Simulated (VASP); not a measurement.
# NbTe (P-6m2) in VASP: notebook

Aim: see how the results for NbTe move with the level of theory and the settings. Levels: HSE06, RPBE+D4, revPBE+D3(BJ), revPBE+D4. Tasks: single point, relaxation of cell and atoms.

All numbers are computed with VASP 6.6.1; they aren't measurements. Logs are shortened: lines on timing, memory, paths and dates and some standing lists are left out, and cuts for length are marked.

### Step 1. The cell of the first run

It takes space group P-6m2 (No. 187, hexagonal). The conventional cell has a = 3.703 Å, b = 3.703 Å, c = 3.694 Å, α = 90.00°, β = 90.00°, γ = 120.00°. Within 3.8 Å of Te (site symmetry -6m2) lie 6 Nb at 2.83 Å and 8 Te at 3.69 to 3.70 Å. Within 3.8 Å of Nb (site symmetry -6m2) lie 6 Te at 2.83 Å and 8 Nb at 3.69 to 3.70 Å.

### Step 2. Single point, HSE06

POSCAR reads:

```
NbTe
1.0
    3.7029743866      0.0000000000      0.0000000000
   -1.8514871933      3.2068698884      0.0000000000
    0.0000000000      0.0000000000      3.6942110000
Te Nb
1 1
Direct
    0.6666666667      0.3333333333      0.0000000000
    0.0000000000      0.0000000000      0.5000000000
```

INCAR.step1 reads:

```
SYSTEM = NbTe
  PREC = Accurate
  ENCUT = 520
  EDIFF = 1E-5
  ISMEAR = 0
  SIGMA = 0.05
  LREAL = .FALSE.
  LASPH = .TRUE.
  NELM = 60
  ALGO = Normal
  ISIF = 2
  LWAVE = .TRUE.
  LCHARG = .FALSE.
  GGA = PE
  NBANDS = 16
```

INCAR.step2 reads:

```
SYSTEM = NbTe
  PREC = Accurate
  ENCUT = 520
  EDIFF = 1E-6
  ISMEAR = 0
  SIGMA = 0.05
  LREAL = .FALSE.
  LASPH = .TRUE.
  NELM = 60
  ALGO = Normal
  ISIF = 2
  LWAVE = .FALSE.
  LCHARG = .FALSE.
  GGA = PE
  LHFCALC = .TRUE.
  HFSCREEN = 0.2079
  PRECFOCK = Normal
  ISTART = 1
  NBANDS = 16
```

KPOINTS reads:

```
Automatic mesh
0
G
  4 4 4
  0 0 0
```

Potentials or basis: VASP PAW PBE potentials, release 64 (Te, Nb_sv).

Run with:

```bash
cat potpaw_PBE.64/Te/POTCAR potpaw_PBE.64/Nb_sv/POTCAR > POTCAR
cp INCAR.step1 INCAR
mpirun -np 1 vasp_std > vasp.out
cp INCAR.step2 INCAR
mpirun -np 1 vasp_std > vasp.out
```

OUTCAR:

```text
SYSTEM = NbTe
   PREC = Accurate
   ENCUT = 520
   EDIFF = 1E-6
   ISMEAR = 0
   LREAL = .FALSE.
   LASPH = .TRUE.
   NELM = 60
   ISIF = 2
   GGA = PE
   LHFCALC = .TRUE.
   HFSCREEN = 0.2079
   PRECFOCK = Normal
   ISTART = 1

 ion  position               nearest neighbor table
   1  0.667  0.333  0.000-   2 2.83   2 2.83   2 2.83   2 2.83   2 2.83   2 2.83
   2  0.000  0.000  0.500-   1 2.83   1 2.83   1 2.83   1 2.83   1 2.83   1 2.83

  LATTYP: Found a hexagonal cell.
 ALAT       =     3.7029743866
 C/A-ratio  =     0.9976334196

  Lattice vectors:

 A1 = (   3.7029743866,   0.0000000000,   0.0000000000)
 A2 = (  -1.8514871933,   3.2068698884,   0.0000000000)
 A3 = (   0.0000000000,   0.0000000000,   3.6942110000)

Analysis of symmetry for initial positions (statically):
=====================================================================
 Subroutine PRICEL returns:
 Original cell was already a primitive cell.

 Routine SETGRP: Setting up the symmetry group for a
 hexagonal supercell.

 Subroutine GETGRP returns: Found 12 space group operations
 (whereof 12 operations were pure point group operations)
 out of a pool of 24 trial point group operations.

The static configuration has the point symmetry D_3h.

Analysis of symmetry for dynamics (positions and initial velocities):
=====================================================================
 Subroutine PRICEL returns:
 Original cell was already a primitive cell.

 Routine SETGRP: Setting up the symmetry group for a
 hexagonal supercell.

 Subroutine GETGRP returns: Found 12 space group operations
 (whereof 12 operations were pure point group operations)
 out of a pool of 24 trial point group operations.

The dynamic configuration has the point symmetry D_3h.

 Subroutine INISYM returns: Found 12 space group operations
 (whereof 12 operations are pure point group operations),
 and found     1 'primitive' translations

----------------------------------------------------------------------------------------

                                     Primitive cell

  volume of cell :      43.8686

[... 77 lines left out ...]
   EDIFFG = 0.1E-04   stopping-criterion for IOM
   NSW    =      0    number of steps for IOM
   IBRION =     -1    ionic relax: 0-MD 1-quasi-New 2-CG
   NFREE  =      0    steps in history (QN), initial steepest desc. (CG)
   ISIF   =      2    stress and relaxation
   ISYM   =      3    0-nonsym 1-usesym 2-fastsym
   POTIM  = 0.5000    time-step for ionic-motion
   TEBEG  =    0.0;   TEEND  =   0.0 temperature during run
   PSTRESS=    0.0 pullay stress
   NELECT =      19.0000    total number of electrons
   NUPDOWN=      -1.0000    fix difference up-down
   EMIN   =  10.00;   EMAX   =-10.00  energy-range for DOS
   EFERMI =   0.00;   METHOD = LEGACY
   ISMEAR =     0;   SIGMA  =   0.05  broadening in eV -4-tet -1-fermi 0-gaus
   EFERMI_NEDOS =   21; number of points for ismear=-14 and -15
   IALGO  =     38    algorithm
   IMIX   =      1    mixing-type and parameters
     AMIX     =   0.40;   BMIX     =  1.00
     AMIX_MAG =   1.60;   BMIX_MAG =  1.00
  volume/ion in A,a.u.               =      21.93       148.02
  Fermi-wavevector in a.u.,A,eV,Ry     =   1.238630  2.340671 20.874103  1.534203
  Thomas-Fermi vector in A             =   2.373147
   LORBIT       =      0    0 simple, 1 ext, 2 COOP (PROOUT), +10 PAW based schemes
   GGA     = PE    functional components
   LHFCALC =     T    Hartree Fock is set to
   PRECFOCK=normal    Normal, Fast or Accurate (Low or Medium for compatibility)
   ENCUT4O =  -1.0   cutoff for four orbital integrals eV
   NKREDX  =     1    reduce k-point grid by
   NKREDY  =     1    reduce k-point grid by
   NKREDZ  =     1    reduce k-point grid by
   AEXX    =    0.2500 exact exchange contribution
   HFSCREEN=    0.2079 screening length (either q_TF or 0.3 A-1)
   HFSCREENC=   0.2079 screening length for correlation (either q_TF or 0.3 A-1)
   ENCUTFOCK=  -1.0 apply spherical cutoff to Coloumb kernel
   IVDW    =     0    specifies the selected vdW correction
   LEPSILON=     F    determine dielectric tensor
   LRPA    =     F    only Hartree local field effects (RPA)
 non-spin polarized calculation
 Gauss-broadening in eV      SIGMA  =   0.05
  energy-cutoff  :      520.00
  volume of cell :       43.87
 maximum number of plane-waves:      1200
 NGX is ok and might be reduce to    28

 number of electron      18.9999998 magnetization

 Free energy of the ion-electron system (eV)
  ---------------------------------------------------
  ext. energy  EPLUGINS =         0.00000000
  ---------------------------------------------------
  free energy    TOTEN  =       -16.26826941 eV

  energy without entropy =      -16.26825061  energy(sigma->0) =      -16.26826001

 E-fermi :  10.9650     XC(G=0):  -9.2939

 val. band max:       10.8465761736   @ k =   0.5000  -0.0000   0.0000
 cond. band min:      11.0839011040   @ k =   0.2500  -0.0000   0.0000
 fundamental gap:      0.2373249304
 Fermi energy:        10.9650378155

 k-point     1 :       0.0000    0.0000    0.0000
  band No.  band energies     occupation
      1     -48.6222      2.00000
      2     -23.4629      2.00000
      3     -23.1804      2.00000
      4     -23.1804      2.00000
      5      -4.8397      2.00000
      6       7.2403      2.00000
[... 205 lines left out ...]
      3     -23.3061      2.00000
      4     -23.2415      2.00000
      5      -2.5577      2.00000
      6       4.2122      2.00000
[... 8 lines left out ...]
     15      16.4065      0.00000
     16      18.2871      0.00000

------------------------ aborting loop because EDIFF is reached ----------------------------------------

  FORCE on cell =-STRESS in cart. coord.  units (eV):
  Direction    XX          YY          ZZ          XY          YZ          ZX
  --------------------------------------------------------------------------------------
  -------------------------------------------------------------------------------------
  Total       -1.1598558     -1.1598558     -2.3016685      0.0000000      0.0000000      0.0000000
  in kB      -42.3604767    -42.3604767    -84.0619776      0.0000000      0.0000000      0.0000000
  external PRESSURE =     -56.2609770 kB  Pullay stress =       0.0000000 kB

 VOLUME and BASIS-vectors are now :
 -----------------------------------------------------------------------------
  energy-cutoff  :      520.00
  volume of cell :       43.87
      direct lattice vectors                 reciprocal lattice vectors
     3.702974387  0.000000000  0.000000000     0.270053178  0.155915275  0.000000000
    -1.851487193  3.206869888  0.000000000     0.000000000  0.311830550  0.000000000
     0.000000000  0.000000000  3.694211000     0.000000000  0.000000000  0.270693796

 POSITION                                       TOTAL-FORCE (eV/Angst)
 -----------------------------------------------------------------------------------
      1.85149      1.06896      0.00000        -0.000000     -0.000000      0.000000
      0.00000      0.00000      1.84711         0.000000      0.000000      0.000000
 -----------------------------------------------------------------------------------
    total drift:                               -0.000002      0.000005     -0.000000

  FREE ENERGIE OF THE ION-ELECTRON SYSTEM (eV)
  ---------------------------------------------------
  free  energy   TOTEN  =       -16.2682694054 eV

  energy  without entropy=      -16.2682506111  energy(sigma->0) =      -16.26826001
```

OUTCAR.step1:

```text
SYSTEM = NbTe
   PREC = Accurate
   ENCUT = 520
   EDIFF = 1E-5
   ISMEAR = 0
   LREAL = .FALSE.
   LASPH = .TRUE.
[... 436 lines left out ...]
      1.85149      1.06896      0.00000         0.000000     -0.000000      0.000000
      0.00000      0.00000      1.84711        -0.000000      0.000000      0.000000
 -----------------------------------------------------------------------------------
    total drift:                               -0.000000      0.000000      0.000000

  FREE ENERGIE OF THE ION-ELECTRON SYSTEM (eV)
  ---------------------------------------------------
  free  energy   TOTEN  =       -13.6217626939 eV

  energy  without entropy=      -13.6179512299  energy(sigma->0) =      -13.61985696
```

OSZICAR.step1:

```text
N       E                     dE             d eps       ncg     rms          rms(c)
DAV:   1     0.142469131386E+03    0.14247E+03   -0.98851E+03   384   0.110E+03
DAV:   2    -0.412922691774E+01   -0.14660E+03   -0.14267E+03   504   0.361E+02
DAV:   3    -0.138388397917E+02   -0.97096E+01   -0.96263E+01   704   0.687E+01
DAV:   4    -0.140334960658E+02   -0.19466E+00   -0.19455E+00   456   0.977E+00
DAV:   5    -0.140404399869E+02   -0.69439E-02   -0.69413E-02   648   0.186E+00    0.695E+00
DAV:   6    -0.136484768773E+02    0.39196E+00   -0.12507E+00   576   0.956E+00    0.300E+00
DAV:   7    -0.136271898183E+02    0.21287E-01   -0.70559E-02   496   0.192E+00    0.158E+00
DAV:   8    -0.136217025517E+02    0.54873E-02   -0.19096E-02   528   0.961E-01    0.237E-01
DAV:   9    -0.136216968456E+02    0.57061E-05   -0.19676E-03   488   0.338E-01    0.116E-01
DAV:  10    -0.136217533365E+02   -0.56491E-04   -0.25487E-04   616   0.141E-01    0.559E-02
DAV:  11    -0.136217643938E+02   -0.11057E-04   -0.17611E-05   400   0.455E-02    0.632E-03
DAV:  12    -0.136217626939E+02    0.16998E-05   -0.36472E-06   312   0.255E-02
   1 F= -.13621763E+02 E0= -.13619857E+02  d E =-.381146E-02
```

It took 7.9 min on 1 thread of Intel Xeon Platinum 8488C (Sapphire Rapids), shared host; peak memory 0.28 GiB.

Results:

- Free energy: -16.2683 eV
- Pressure: -5.6 GPa
- Band gap on the k mesh: zero (an odd number of electrons rules out a gap without spin polarisation)

Stress tensor (GPa, compression positive):
```
-4.24  0.00  0.00
 0.00 -4.24  0.00
 0.00  0.00 -8.41
```

Caveat: the k points lie up to 0.49 Å⁻¹ apart, too coarse for converged energies and pressures of a metal; the PAW data sets were made with another functional, which shifts forces and pressure a little; spin-orbit coupling is left out, which moves the levels of the heavy elements; an odd number of electrons without spin polarisation forces a metal; a magnetic or distorted state may lie lower.

(Part 1 of 2 ends here.)

The gap in the log of VASP goes by the Fermi energy; the results here count the filled bands.